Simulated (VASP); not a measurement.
Wanted: the native input for a VASP 6.6.1 run.

| Property | Result |
| --- | --- |
| Task | single point |
| Functional | PBE |
| Potentials or basis | VASP PAW PBE potentials, release 64 (B, N, Al) |
| Cutoff | 520 eV |
| k mesh | 1 × 1 × 1 |
| Occupations | gaussian, width 0.02 eV |
| Spin | collinear spin |
| Dipole correction | no |
| Further INCAR settings | LREAL = Auto; ALGO = Normal; EDIFF = 1e-06; NBANDS = 92; NELMDL = -8 |

The structure of AlB16N16 lies in POSCAR:

```
AlB16N16
1.0
   10.0400000000      0.0000000000      0.0000000000
   -5.0200000000      8.6948950000      0.0000000000
    0.0000000000      0.0000000000     12.0000000000
B N Al
16 16 1
Direct
   -0.0024973485      0.0003949444      0.0867075000
   -0.0033280315      0.2516867656      0.0839189167
   -0.0040476104      0.5006241018      0.0819084167
   -0.0039723398      0.7502606990      0.0825745000
    0.2461850989      0.0004682058      0.0777320833
    0.2462655055      0.2503294174      0.0786631667
    0.2460422176      0.5006521643      0.0798371667
    0.2458741410      0.7504401146      0.0801330833
    0.4956736813      0.0004531395      0.0785073333
    0.4958625148      0.2503427586      0.0778197500
    0.4958552196      0.5004351404      0.0791420833
    0.4955936491      0.7502681746      0.0805996667
    0.7442284530      0.0001073043      0.0883840833
    0.7453345910      0.2501749590      0.0812530000
    0.7458428279      0.5003966120      0.0807915833
    0.7455789750      0.7502007787      0.0833071667
    0.1632796012      0.0839253378      0.0777642500
    0.1625698145      0.3336928163      0.0804224167
    0.1624175924      0.5836118780      0.0808042500
    0.1624551726      0.8336344487      0.0802785833
    0.4125613716      0.0837944564      0.0767243333
    0.4126802805      0.3338691267      0.0778638333
    0.4124064368      0.5836423557      0.0792050833
    0.4123495530      0.8336040861      0.0795970000
    0.6619287289      0.0839078563      0.0801868333
    0.6625820136      0.3338630311      0.0795091667
    0.6625706292      0.5837850831      0.0804529167
    0.6621066558      0.8333049450      0.0834748333
    0.9126765862      0.0838007820      0.0906820000
    0.9124854697      0.3335852819      0.0833288333
    0.9125441096      0.5836746735      0.0820413333
    0.9125100868      0.8335910899      0.0853419167
    0.9011556687      1.0584079509      0.3052085000
```

These files were run (other wordings do the same):

INCAR

```
PREC = Accurate
ENCUT = 520
EDIFF = 1E-6
ISMEAR = 0
SIGMA = 0.02
LREAL = Auto
LASPH = T
NELM = 200
ALGO = Normal
ISIF = 2
LWAVE = F
LCHARG = F
ISPIN = 2
MAGMOM = 0 0 0 0 0 0 0 0 0 0 0 0 0 0 0 0 0 0 0 0 0 0 0 0 0 0 0 0 0 0 0 0 0.18
LORBIT = 11
GGA = PE
NBANDS = 92
GGA_COMPAT = F
NELMDL = -8
```

KPOINTS

```
regular mesh
0
Gamma
  1 1 1
```

Potentials or basis: VASP PAW PBE potentials, release 64 (B, N, Al).

The run is started by

```sh
$ cat potpaw_PBE.64/B/POTCAR potpaw_PBE.64/N/POTCAR potpaw_PBE.64/Al/POTCAR > POTCAR
$ mpirun -np 1 vasp_gam > vasp.out
```

It gave:

```
Largest force                                         : 0.033 eV/Å
Net moment                                            : 1.00 μB per cell
Site moments                                          : B +0.01, +0.00, -0.00, +0.02 (each value once); N +0.01, -0.00, +0.00 (each value once); Al +0.12 μB
Valence electrons inside the program's atomic spheres : B 2.15, 2.16 (each value once); N 4.02, 4.01, 3.99 (each value once); Al 0.76
```

Caveat: the k points lie up to 0.72 Å⁻¹ apart; there is no dipole correction, which matters where the two faces differ.

Wall time 25 min on 1 thread of Intel Xeon 8259CL, on a shared host, peak memory 1.5 GiB.
